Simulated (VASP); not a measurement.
# BaSc2C2 (P4/mmm) in VASP: single point with PBE

Aim: the single point of BaSc2C2 with PBE.

All numbers are computed with VASP 6.6.1; they aren't measurements. Logs are shortened: lines on timing, memory, paths and dates and some standing lists are left out, and cuts for length are marked.

### Step 1. The cell of the first run

It takes space group P4/mmm (No. 123, tetragonal). Conventional cell: a = 4.270 Å, b = 4.270 Å, c = 6.064 Å, α = 90.00°, β = 90.00°, γ = 90.00°. Within 4.9 Å of Ba (site symmetry 4/mmm) lie 8 Sc at 3.71 Å and 16 C at 3.76 to 4.87 Å and 4 Ba at 4.27 Å. Within 3.1 Å of Sc (site symmetry mmm) lie 4 C at 2.28 Å and 4 Sc at 3.02 Å. Within 2.1 Å of C (site symmetry 4mm) lie 1 C at 1.58 Å.

### Step 2. Single point, PBE

File POSCAR:

```
BaSc2C2
1.0
    4.2700168962      0.0000000000      0.0000000000
    0.0000000000      4.2700168962      0.0000000000
    0.0000000000      0.0000000000      6.0643689261
Ba Sc C
1 2 2
Direct
    0.0000000000      0.0000000000      0.0000000000
    0.5000000000      0.0000000000      0.5000000000
    0.0000000000      0.5000000000      0.5000000000
    0.5000000000      0.5000000000      0.6306203920
    0.5000000000      0.5000000000      0.3693796080
```

File INCAR.step1:

```
SYSTEM = BaSc2C2
PREC     = Accurate       ! precision mode
ENCUT    = 520            ! plane-wave cutoff, eV
EDIFF    = 1E-6           ! SCF threshold, eV
ISMEAR   = 0              ! smearing method
SIGMA    = 0.1            ! smearing width, eV
LREAL    = .False.        ! projectors in reciprocal space
LASPH    = .True.         ! aspherical terms in the spheres
NELM     = 100            ! most SCF steps
ALGO     = Normal         ! electronic algorithm
ISIF     = 2              ! what is computed and relaxed
LWAVE    = .False.        ! write WAVECAR
LCHARG   = .True.         ! write CHGCAR
LMAXMIX  = 4              ! l up to which the mixer works
GGA      = PE             ! functional
NBANDS   = 28             ! bands
```

File KPOINTS.step1:

```
regular mesh
0
Gamma
  10 10 6
  0 0 0
```

File INCAR.step2:

```
SYSTEM = BaSc2C2
PREC     = Accurate       ! precision mode
ENCUT    = 520            ! plane-wave cutoff, eV
EDIFF    = 1E-6           ! SCF threshold, eV
ISMEAR   = -5             ! smearing method
SIGMA    = 0.1            ! smearing width, eV
LREAL    = .False.        ! projectors in reciprocal space
LASPH    = .True.         ! aspherical terms in the spheres
NELM     = 100            ! most SCF steps
ALGO     = Normal         ! electronic algorithm
ISIF     = 2              ! what is computed and relaxed
LWAVE    = .False.        ! write WAVECAR
LCHARG   = .False.        ! write CHGCAR
LMAXMIX  = 4              ! l up to which the mixer works
GGA      = PE             ! functional
LORBIT   = 10             ! projections on sites
NEDOS    = 1001           ! points of the DOS
ICHARG   = 11             ! starting density
```

File KPOINTS.step2:

```
regular mesh
0
Gamma
  15 15 9
  0 0 0
```

Potentials or basis: VASP PAW PBE potentials, release 64 (Ba_sv, Sc_sv, C).

On the command line:

```console
$ cat potpaw_PBE.64/Ba_sv/POTCAR potpaw_PBE.64/Sc_sv/POTCAR potpaw_PBE.64/C/POTCAR > POTCAR
$ cp INCAR.step1 INCAR
$ cp KPOINTS.step1 KPOINTS
$ mpirun -np 1 vasp_std > vasp.out
$ cp INCAR.step2 INCAR
$ cp KPOINTS.step2 KPOINTS
$ mpirun -np 1 vasp_std > vasp.out
```

OUTCAR:

```text
SYSTEM = BaSc2C2
   PREC = Accurate
   ENCUT = 520
   EDIFF = 1E-6
   ISMEAR = -5
   LREAL = .False.
   LASPH = .True.
   NELM = 100
   ISIF = 2
   GGA = PE
   LORBIT = 10
   ICHARG = 11

 ion  position               nearest neighbor table
   1  0.000  0.000  0.000-   2 3.71   3 3.71   2 3.71   3 3.71   3 3.71   3 3.71   2 3.71   2 3.71

   2  0.500  0.000  0.500-   4 2.28   5 2.28   4 2.28   5 2.28   3 3.02   3 3.02   3 3.02   3 3.02
                             1 3.71   1 3.71   1 3.71   1 3.71
   3  0.000  0.500  0.500-   4 2.28   5 2.28   4 2.28   5 2.28   2 3.02   2 3.02   2 3.02   2 3.02
                             1 3.71   1 3.71   1 3.71   1 3.71
   4  0.500  0.500  0.631-   5 1.58   3 2.28   2 2.28   2 2.28   3 2.28
   5  0.500  0.500  0.369-   4 1.58   3 2.28   2 2.28   2 2.28   3 2.28

  LATTYP: Found a simple tetragonal cell.
 ALAT       =     4.2700168962
 C/A-ratio  =     1.4202212950

  Lattice vectors:

 A1 = (   4.2700168962,   0.0000000000,   0.0000000000)
 A2 = (   0.0000000000,   4.2700168962,   0.0000000000)
 A3 = (   0.0000000000,   0.0000000000,   6.0643689261)

Analysis of symmetry for initial positions (statically):
=====================================================================
 Subroutine PRICEL returns:
 Original cell was already a primitive cell.

 Routine SETGRP: Setting up the symmetry group for a
 simple tetragonal supercell.

 Subroutine GETGRP returns: Found 16 space group operations
 (whereof 16 operations were pure point group operations)
 out of a pool of 16 trial point group operations.

The static configuration has the point symmetry D_4h.

Analysis of symmetry for dynamics (positions and initial velocities):
=====================================================================
 Subroutine PRICEL returns:
 Original cell was already a primitive cell.

 Routine SETGRP: Setting up the symmetry group for a
 simple tetragonal supercell.

 Subroutine GETGRP returns: Found 16 space group operations
 (whereof 16 operations were pure point group operations)
 out of a pool of 16 trial point group operations.

The dynamic configuration has the point symmetry D_4h.

 Subroutine INISYM returns: Found 16 space group operations
 (whereof 16 operations are pure point group operations),
 and found     1 'primitive' translations

----------------------------------------------------------------------------------------

                                     Primitive cell

  volume of cell :     110.5719

  direct lattice vectors                    reciprocal lattice vectors
     4.270016896  0.000000000  0.000000000     0.234191111  0.000000000  0.000000000
     0.000000000  4.270016896  0.000000000     0.000000000  0.234191111  0.000000000
     0.000000000  0.000000000  6.064368926     0.000000000  0.000000000  0.164897620

  length of vectors
     4.270016896  4.270016896  6.064368926     0.234191111  0.234191111  0.164897620

  position of ions in fractional coordinates (direct lattice)
     0.000000000  0.000000000  0.000000000
     0.500000000  0.000000000  0.500000000
     0.000000000  0.500000000  0.500000000
     0.500000000  0.500000000  0.630620392
     0.500000000  0.500000000  0.369379608

  ion indices of the primitive-cell ions
   primitive index   ion index
                 1           1
                 2           2
                 3           3
                 4           4
                 5           5

----------------------------------------------------------------------------------------

 KPOINTS: regular mesh

Automatic generation of k-mesh.
 Grid dimensions read from file:
 generate k-points for:   15   15    9

 Generating k-lattice:

  Cartesian coordinates                     Fractional coordinates (reciprocal lattice)
     0.015612741  0.000000000  0.000000000     0.066666667  0.000000000  0.000000000
     0.000000000  0.015612741  0.000000000     0.000000000  0.066666667  0.000000000
     0.000000000  0.000000000  0.018321958     0.000000000  0.000000000  0.111111111

  Length of vectors
     0.015612741  0.015612741  0.018321958

  Shift w.r.t. Gamma in fractional coordinates (k-lattice)
     0.000000000  0.000000000  0.000000000

 TETIRR: Found   3013 inequivalent tetrahedra from    12150

 Subroutine IBZKPT returns following result:
 ===========================================

 Found    180 irreducible k-points:

 Following reciprocal coordinates:
            Coordinates               Weight
  0.000000  0.000000  0.000000      1.000000
  0.066667  0.000000  0.000000      4.000000
  0.133333  0.000000  0.000000      4.000000
  0.200000  0.000000  0.000000      4.000000
  0.266667  0.000000  0.000000      4.000000
  0.333333  0.000000  0.000000      4.000000
[... 16 lines left out ...]
  0.266667  0.200000  0.000000      8.000000
  0.333333  0.200000  0.000000      8.000000
 [... further k-points ...]
   k-points           NKPTS =    180   k-points in BZ     NKDIM =    180   number of bands    NBANDS=     24
   number of dos      NEDOS =   1001   number of ions     NIONS =      5
   total plane-waves  NPLWV =  49152
   dimension x,y,z NGX =    32 NGY =   32 NGZ =   48
   dimension x,y,z NGXF=    64 NGYF=   64 NGZF=   96
   ions per type =               1   2   2
   NGX,Y,Z   is equivalent  to a cutoff of  12.46, 12.46, 13.16 a.u.
   NGXF,Y,Z  is equivalent  to a cutoff of  24.92, 24.92, 26.32 a.u.
 SYSTEM =  BaSc2C2
   PREC   = accura    normal or accurate (medium, high low for compatibility)
   ISTART =      0    job   : 0-new  1-cont  2-samecut
   ICHARG =     11    charge: 1-file 2-atom 10-const
   ISPIN  =      1    spin polarized calculation?
   LNONCOLLINEAR =      F non collinear calculations
   LSORBIT =      F    spin-orbit coupling
   LASPH  =      T    aspherical Exc in radial PAW
   ENCUT  =  520.0 eV  38.22 Ry    6.18 a.u.   7.94  7.94 11.28*2*pi/ulx,y,z
   NELM   =    100;   NELMIN=  2; NELMDL=  0     # of ELM steps
   EDIFF  = 0.1E-05   stopping-criterion for ELM
   LREAL  =      F    real-space projection
[... 7 lines left out ...]
   TEBEG  =    0.0;   TEEND  =   0.0 temperature during run
   PSTRESS=    0.0 pullay stress
   NELECT =      40.0000    total number of electrons
   NUPDOWN=      -1.0000    fix difference up-down
   EMIN   =  10.00;   EMAX   =-10.00  energy-range for DOS
   EFERMI =   0.00;   METHOD = LEGACY
   ISMEAR =    -5;   SIGMA  =   0.10  broadening in eV -4-tet -1-fermi 0-gaus
   EFERMI_NEDOS =   21; number of points for ismear=-14 and -15
   IALGO  =     38    algorithm
   IMIX   =      4    mixing-type and parameters
     AMIX     =   0.40;   BMIX     =  1.00
     AMIX_MAG =   1.60;   BMIX_MAG =  1.00
  volume/ion in A,a.u.               =      22.11       149.24
  Fermi-wavevector in a.u.,A,eV,Ry     =   1.166487  2.204341 18.513337  1.360692
  Thomas-Fermi vector in A             =   2.302999
   LORBIT       =     10    0 simple, 1 ext, 2 COOP (PROOUT), +10 PAW based schemes
   GGA     = PE    functional components
   LHFCALC =     F    Hartree Fock is set to
   AEXX    =    0.0000 exact exchange contribution
   IVDW    =     0    specifies the selected vdW correction
   LEPSILON=     F    determine dielectric tensor
   LRPA    =     F    only Hartree local field effects (RPA)
 non-spin polarized calculation
 Fermi weights with tetrahedron method with Bloechl corrections
  energy-cutoff  :      520.00
  volume of cell :      110.57
 maximum number of plane-waves:      3006
 NGX is ok and might be reduce to    32

 number of electron      40.0000007 magnetization

 Free energy of the ion-electron system (eV)
  ---------------------------------------------------
  ext. energy  EPLUGINS =         0.00000000
  ---------------------------------------------------
  free energy    TOTEN  =       -32.07042164 eV

  energy without entropy =      -32.07042164  energy(sigma->0) =      -32.07042164

 E-fermi :   3.6895     XC(G=0):  -9.3148

 val. band max:        3.7148642378   @ k =   0.4667   0.4000   0.4444
 cond. band min:       3.6653902886   @ k =   0.0667   0.0000   0.1111
 fundamental gap:     -0.0494739492
 Fermi energy:         3.6895287230

 k-point     1 :       0.0000    0.0000    0.0000
  band No.  band energies     occupation
      1     -45.4626      2.00000
      2     -45.3531      2.00000
      3     -25.2163      2.00000
      4     -24.3227      2.00000
      5     -24.3227      2.00000
      6     -24.1803      2.00000
[... 16 lines left out ...]
     23       5.1976      0.00000
     24       5.8351      0.00000

 k-point     2 :       0.0667    0.0000    0.0000
  band No.  band energies     occupation
      1     -45.4613      2.00000
      2     -45.3542      2.00000
      3     -25.2154      2.00000
      4     -24.3196      2.00000
      5     -24.3185      2.00000
      6     -24.1789      2.00000
[... 16 lines left out ...]
     23       5.2215      0.00000
     24       5.8151      0.00000

 k-point     3 :       0.1333    0.0000    0.0000
  band No.  band energies     occupation
      1     -45.4577      2.00000
      2     -45.3577      2.00000
      3     -25.2127      2.00000
      4     -24.3105      2.00000
      5     -24.3062      2.00000
      6     -24.1749      2.00000
[... 16 lines left out ...]
     23       5.2968      0.00000
     24       5.6805      0.00000
[... 514 lines left out ...]
 k-point    23 :       0.2667    0.2000    0.0000
  band No.  band energies     occupation
      1     -45.4369      2.00000
      2     -45.3776      2.00000
      3     -25.1969      2.00000
      4     -24.3636      2.00000
      5     -24.1516      2.00000
      6     -24.1373      2.00000
[... 16 lines left out ...]
     23       4.7812      0.00000
     24       5.3008      0.00000

 k-point    24 :       0.3333    0.2000    0.0000
  band No.  band energies     occupation
      1     -45.4293      2.00000
      2     -45.3850      2.00000
      3     -25.1927      2.00000
      4     -24.3595      2.00000
      5     -24.1896      2.00000
      6     -24.1431      2.00000
[... 16 lines left out ...]
     23       4.7781      0.00000
     24       5.3997      0.00000

 [... further k-points ...]

------------------------ aborting loop because EDIFF is reached ----------------------------------------

  FORCE on cell =-STRESS in cart. coord.  units (eV):
  Direction    XX          YY          ZZ          XY          YZ          ZX
  --------------------------------------------------------------------------------------
  -------------------------------------------------------------------------------------
  Total        0.3002056      0.3002056      0.3933091      0.0000000      0.0000000      0.0000000
  in kB        4.3499534      4.3499534      5.6990144      0.0000000      0.0000000      0.0000000
  external PRESSURE =       4.7996404 kB  Pullay stress =       0.0000000 kB

 VOLUME and BASIS-vectors are now :
 -----------------------------------------------------------------------------
  energy-cutoff  :      520.00
  volume of cell :      110.57
      direct lattice vectors                 reciprocal lattice vectors
     4.270016896  0.000000000  0.000000000     0.234191111  0.000000000  0.000000000
     0.000000000  4.270016896  0.000000000     0.000000000  0.234191111  0.000000000
     0.000000000  0.000000000  6.064368926     0.000000000  0.000000000  0.164897620

 POSITION                                       TOTAL-FORCE (eV/Angst)
 -----------------------------------------------------------------------------------
      0.00000      0.00000      0.00000         0.000000     -0.000000      0.000000
      2.13501      0.00000      3.03218         0.000000     -0.000000      0.000000
      0.00000      2.13501      3.03218         0.000000     -0.000000      0.000000
      2.13501      2.13501      3.82431         0.000000     -0.000000      0.065223
      2.13501      2.13501      2.24005        -0.000000      0.000000     -0.065223
 -----------------------------------------------------------------------------------
    total drift:                                0.000000      0.000000     -0.000000

  FREE ENERGIE OF THE ION-ELECTRON SYSTEM (eV)
  ---------------------------------------------------
  free  energy   TOTEN  =       -32.0704216432 eV

  energy  without entropy=      -32.0704216432  energy(sigma->0) =      -32.07042164

 total charge

# of ion       s       p       d       tot
------------------------------------------
    1        2.031   5.567   0.319   7.917
    2        2.231   6.208   1.160   9.599
    3        2.231   6.208   1.160   9.599
    4        0.866   1.461   0.000   2.327
    5        0.866   1.461   0.000   2.327
--------------------------------------------------
tot          8.225  20.906   2.638  31.769
```

Wall time 9.7 min (1 thread of Intel Xeon 6975P-C (Granite Rapids), shared host); peak memory 0.57 GiB.

Results:

- Valence electrons inside the program's atomic spheres: Ba 7.92; Sc 9.60; C 2.33

Levels at points of the mesh, in eV from the Fermi level:
| k point | band 16 | band 17 | band 18 | band 19 | band 20 | band 21 | band 22 | band 23 | band 24 |
| --- | --- | --- | --- | --- | --- | --- | --- | --- | --- |
| (0.00, 0.00, 0.00) | -2.37 | -2.37 | -2.06 | -1.68 | -1.68 | -0.17 | -0.09 | 1.51 | 2.15 |

Caveat: spin-orbit coupling is left out, which moves the levels of the heavy elements.
